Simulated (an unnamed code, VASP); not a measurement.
**BaRu3 in VASP and in the unnamed code**

```xyz
4
Lattice="4.0689 0.0000 0.0203 0.0000 4.0689 0.0000 0.0203 0.0000 4.0689" Properties=species:S:1:pos:R:3 pbc="T T T"
Ba    0.0000    0.0000    0.0000
Ru    0.0102    2.0345    2.0345
Ru    2.0345    2.0345    0.0102
Ru    2.0446    0.0000    2.0446
```

Change from the starting cell: strain e5 = +0.01, atoms carried along.

Alike in both runs: task single point; functional PBEsol; k mesh 8 × 8 × 8; occupations gaussian, width 0.05 eV; no spin polarisation.

|  | VASP | unnamed code |
| --- | --- | --- |
| version | VASP 6.6.1 | unnamed code |
| potentials or method | VASP PAW PBE potentials, release 64 (Ba_sv, Ru_sv) | scalar-relativistic, plane waves, PAW |
| plane-wave cutoff (eV) | 560 | 420 |
| valence electrons in the cell | 58 | 58 |

```csv
,VASP,unnamed code,unnamed code less VASP
gap on the k mesh at the Fermi level (eV),none,none,-
pressure (GPa),5.5,0.0,-5.55
"traceless stress, the component that is largest in VASP (GPa)",-0.32,-0.23,+0.095
```

VASP's potentials were made for PBE, not for PBEsol. A gap of «none» marks a metal or a gap that the smearing closes. One of these differences is far larger than is usual between the two programs; its cause wasn't traced.

Spin-orbit coupling is off throughout.
